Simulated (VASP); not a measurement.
# KLa (L11 type) (R-3m) in VASP: single point with PBE

Aim: the single point of KLa (L11 type) with PBE.

Program: VASP 6.6.1. These are calculated values, not measurements. Logs are shortened: lines on timing, memory, paths and dates and some standing lists are left out, and cuts for length are marked.

**1. The cell of the first run**

Symmetry: R-3m, No. 166, trigonal system. The conventional cell has a = 3.861 Å, b = 3.861 Å, c = 22.724 Å, α = 90.00°, β = 90.00°, γ = 120.00°. Within 5.1 Å of K (site symmetry -3m) lie 6 K at 3.86 Å and 6 La at 4.39 Å. La (site symmetry -3m) has 6 La at 3.86 Å and 6 K at 4.39 Å within 5.1 Å.

**2. Single point, PBE (48.91 Å³/atom)**

Contents of INCAR:

```
SYSTEM = KLa
PREC = Accurate
ENCUT = 520
EDIFF = 1E-6
ISMEAR = -1
SIGMA = 0.05
LREAL = .False.
LASPH = .True.
NELM = 60
ALGO = Normal
ISIF = 2
LWAVE = .False.
LCHARG = .False.
GGA = PE
NBANDS = 17
```

Contents of KPOINTS:

```
Automatic mesh
0
Gamma
  11 11 11
  0 0 0
```

Contents of POSCAR:

```
KLa
1.0
    1.9307056183     -1.1146934085      7.5748269633
    0.0000000000      2.2293868170      7.5748269633
   -1.9307056183     -1.1146934085      7.5748269633
K La
1 1
Direct
    0.0000000000      0.0000000000      0.0000000000
    0.5000000000      0.5000000000      0.5000000000
```

Potentials or basis: VASP PAW PBE potentials, release 64 (K_sv, La).

On the command line:

```bash
$ cat potpaw_PBE.64/K_sv/POTCAR potpaw_PBE.64/La/POTCAR > POTCAR
$ mpirun -np 1 vasp_std > vasp.out
```

OUTCAR:

```text
SYSTEM = KLa
   PREC = Accurate
   ENCUT = 520
   EDIFF = 1E-6
   ISMEAR = -1
   LREAL = .False.
   LASPH = .True.
   NELM = 60
   ISIF = 2
   GGA = PE

 ion  position               nearest neighbor table
   1  0.000  0.000  0.000-
   2  0.500  0.500  0.500-

  LATTYP: Found a trigonal (rhomboedric) cell.
 ALAT       =     7.8960856824
 COS(alpha) =     0.8804255445

  Lattice vectors:

 A1 = (   1.9307056183,  -1.1146934085,   7.5748269633)
 A2 = (   0.0000000000,   2.2293868170,   7.5748269633)
 A3 = (  -1.9307056183,  -1.1146934085,   7.5748269633)

Analysis of symmetry for initial positions (statically):
=====================================================================
 Subroutine PRICEL returns:
 Original cell was already a primitive cell.

 Routine SETGRP: Setting up the symmetry group for a
 trigonal (rhombohedral) supercell.

 Subroutine GETGRP returns: Found 12 space group operations
 (whereof 12 operations were pure point group operations)
 out of a pool of 12 trial point group operations.

The static configuration has the point symmetry D_3d.

Analysis of symmetry for dynamics (positions and initial velocities):
=====================================================================
 Subroutine PRICEL returns:
 Original cell was already a primitive cell.

 Routine SETGRP: Setting up the symmetry group for a
 trigonal (rhombohedral) supercell.

 Subroutine GETGRP returns: Found 12 space group operations
 (whereof 12 operations were pure point group operations)
 out of a pool of 12 trial point group operations.

The dynamic configuration has the point symmetry D_3d.

 Subroutine INISYM returns: Found 12 space group operations
 (whereof 12 operations are pure point group operations),
 and found     1 'primitive' translations

----------------------------------------------------------------------------------------

                                     Primitive cell

  volume of cell :      97.8127

  direct lattice vectors                    reciprocal lattice vectors
     1.930705618 -1.114693408  7.574826963     0.258972676 -0.149517944  0.044005406
     0.000000000  2.229386817  7.574826963     0.000000000  0.299035888  0.044005406
[... 68 lines left out ...]
   number of dos      NEDOS =    301   number of ions     NIONS =      2
   total plane-waves  NPLWV = 216000
   dimension x,y,z NGX =    60 NGY =   60 NGZ =   60
   dimension x,y,z NGXF=   120 NGYF=  120 NGZF=  120
   ions per type =               1   1
   NGX,Y,Z   is equivalent  to a cutoff of  12.63, 12.63, 12.63 a.u.
   NGXF,Y,Z  is equivalent  to a cutoff of  25.27, 25.27, 25.27 a.u.
 SYSTEM =  KLa
   PREC   = accura    normal or accurate (medium, high low for compatibility)
   ISTART =      0    job   : 0-new  1-cont  2-samecut
   ICHARG =      2    charge: 1-file 2-atom 10-const
   ISPIN  =      1    spin polarized calculation?
   LNONCOLLINEAR =      F non collinear calculations
   LSORBIT =      F    spin-orbit coupling
   LASPH  =      T    aspherical Exc in radial PAW
   ENCUT  =  520.0 eV  38.22 Ry    6.18 a.u.  14.68 14.68 14.68*2*pi/ulx,y,z
   NELM   =     60;   NELMIN=  2; NELMDL= -5     # of ELM steps
   EDIFF  = 0.1E-05   stopping-criterion for ELM
   LREAL  =      F    real-space projection
[... 7 lines left out ...]
   TEBEG  =    0.0;   TEEND  =   0.0 temperature during run
   PSTRESS=    0.0 pullay stress
   NELECT =      20.0000    total number of electrons
   NUPDOWN=      -1.0000    fix difference up-down
   EMIN   =  10.00;   EMAX   =-10.00  energy-range for DOS
   EFERMI =   0.00;   METHOD = LEGACY
   ISMEAR =    -1;   SIGMA  =   0.05  broadening in eV -4-tet -1-fermi 0-gaus
   EFERMI_NEDOS =   21; number of points for ismear=-14 and -15
   IALGO  =     38    algorithm
   IMIX   =      4    mixing-type and parameters
     AMIX     =   0.40;   BMIX     =  1.00
     AMIX_MAG =   1.60;   BMIX_MAG =  1.00
  volume/ion in A,a.u.               =      48.91       330.04
  Fermi-wavevector in a.u.,A,eV,Ry     =   0.964465  1.822574 12.656033  0.930192
  Thomas-Fermi vector in A             =   2.094098
   LORBIT       =      0    0 simple, 1 ext, 2 COOP (PROOUT), +10 PAW based schemes
   GGA     = PE    functional components
   LHFCALC =     F    Hartree Fock is set to
   AEXX    =    0.0000 exact exchange contribution
   IVDW    =     0    specifies the selected vdW correction
   LEPSILON=     F    determine dielectric tensor
   LRPA    =     F    only Hartree local field effects (RPA)
 non-spin polarized calculation
  energy-cutoff  :      520.00
  volume of cell :       97.81
 maximum number of plane-waves:      2661
   NGX = 29   NGY = 29   NGZ = 29

 number of electron      19.9999999 magnetization

 Free energy of the ion-electron system (eV)
  ---------------------------------------------------
  ext. energy  EPLUGINS =         0.00000000
  ---------------------------------------------------
  free energy    TOTEN  =        -5.19250412 eV

  energy without entropy =       -5.16988650  energy(sigma->0) =       -5.18119531

 E-fermi :   3.1393     XC(G=0):  -7.6065

 val. band max:        3.1264811602   @ k =  -0.3636   0.2727  -0.0000
 cond. band min:       3.1445665610   @ k =   0.4545   0.4545   0.4545
 fundamental gap:      0.0180854008
 Fermi energy:         3.1393293716

 k-point     1 :       0.0000    0.0000    0.0000
  band No.  band energies     occupation
      1     -30.3084      2.00000
      2     -28.5923      2.00000
      3     -14.0384      2.00000
      4     -13.5242      2.00000
      5     -13.5242      2.00000
      6     -12.0181      2.00000
[... 457 lines left out ...]
      4     -13.9493      2.00000
      5     -13.7091      2.00000
      6     -12.1900      2.00000
[... 9 lines left out ...]
     16       4.4676      0.00000
     17       4.5049      0.00000

 [... further k-points ...]
[... 5 lines left out ...]
  --------------------------------------------------------------------------------------
  -------------------------------------------------------------------------------------
  Total       -0.4820697     -0.4820697     -0.3757228      0.0000000      0.0000000      0.0000000
  in kB       -7.8963246     -7.8963246     -6.1543567      0.0000000      0.0000000      0.0000000
  external PRESSURE =      -7.3156686 kB  Pullay stress =       0.0000000 kB

 VOLUME and BASIS-vectors are now :
 -----------------------------------------------------------------------------
  energy-cutoff  :      520.00
  volume of cell :       97.81
      direct lattice vectors                 reciprocal lattice vectors
     1.930705618 -1.114693408  7.574826963     0.258972676 -0.149517944  0.044005406
     0.000000000  2.229386817  7.574826963     0.000000000  0.299035888  0.044005406
    -1.930705618 -1.114693408  7.574826963    -0.258972676 -0.149517944  0.044005406

 POSITION                                       TOTAL-FORCE (eV/Angst)
 -----------------------------------------------------------------------------------
      0.00000      0.00000      0.00000         0.000000      0.000000      0.000000
      0.00000      0.00000     11.36224        -0.000000     -0.000000     -0.000000
 -----------------------------------------------------------------------------------
    total drift:                                0.000000     -0.000000      0.000000

  FREE ENERGIE OF THE ION-ELECTRON SYSTEM (eV)
  ---------------------------------------------------
  free  energy   TOTEN  =        -5.1925041171 eV

  energy  without entropy=       -5.1698864964  energy(sigma->0) =       -5.18119531
```

OSZICAR:

```text
N       E                     dE             d eps       ncg     rms          rms(c)
DAV:   1     0.214759738235E+03    0.21476E+03   -0.76969E+03  4964   0.135E+03
DAV:   2     0.195068154939E+02   -0.19525E+03   -0.18661E+03  7114   0.235E+02
DAV:   3    -0.345131384868E+01   -0.22958E+02   -0.22374E+02  6648   0.119E+02
DAV:   4    -0.561877753121E+01   -0.21675E+01   -0.20442E+01  9244   0.272E+01
DAV:   5    -0.572029778300E+01   -0.10152E+00   -0.99956E-01  7267   0.521E+00    0.277E+00
DAV:   6    -0.521184629682E+01    0.50845E+00   -0.24959E+00  8964   0.529E+00    0.281E+00
DAV:   7    -0.518873843132E+01    0.23108E-01   -0.29548E-01  8624   0.237E+00    0.203E+00
DAV:   8    -0.519015871622E+01   -0.14203E-02   -0.72739E-02  7745   0.170E+00    0.439E-01
DAV:   9    -0.519220555969E+01   -0.20468E-02   -0.14363E-02  8522   0.663E-01    0.153E-01
DAV:  10    -0.519251748880E+01   -0.31193E-03   -0.34166E-03  9240   0.263E-01    0.972E-02
DAV:  11    -0.519251000945E+01    0.74793E-05   -0.10435E-04  7990   0.693E-02    0.391E-02
DAV:  12    -0.519250449699E+01    0.55125E-05   -0.68998E-05  8632   0.522E-02    0.724E-03
DAV:  13    -0.519250411714E+01    0.37985E-06   -0.64244E-06  8207   0.193E-02
   1 F= -.51925041E+01 E0= -.51811953E+01  d E =-.226176E-01
```

It took 8.4 min on 1 thread of AMD EPYC 9R45 (Zen 5), shared host; peak memory 0.68 GiB.

What came out:

```yaml
Free_energy: -5.1925 eV
Pressure: -0.7 GPa
Band_gap_on_the_k_mesh: zero (bands 10 and 11 overlap by 0.44 eV)
```

Levels at points of the mesh, in eV from the Fermi level:
| k point | band 8 | band 9 | band 10 | band 11 | band 12 | band 13 |
| --- | --- | --- | --- | --- | --- | --- |
| (0.00, 0.00, 0.00) | -15.11 | -2.86 | -1.11 | 0.40 | 0.90 | 1.18 |

Caveat: spin-orbit coupling is left out, which moves the levels of the heavy elements.
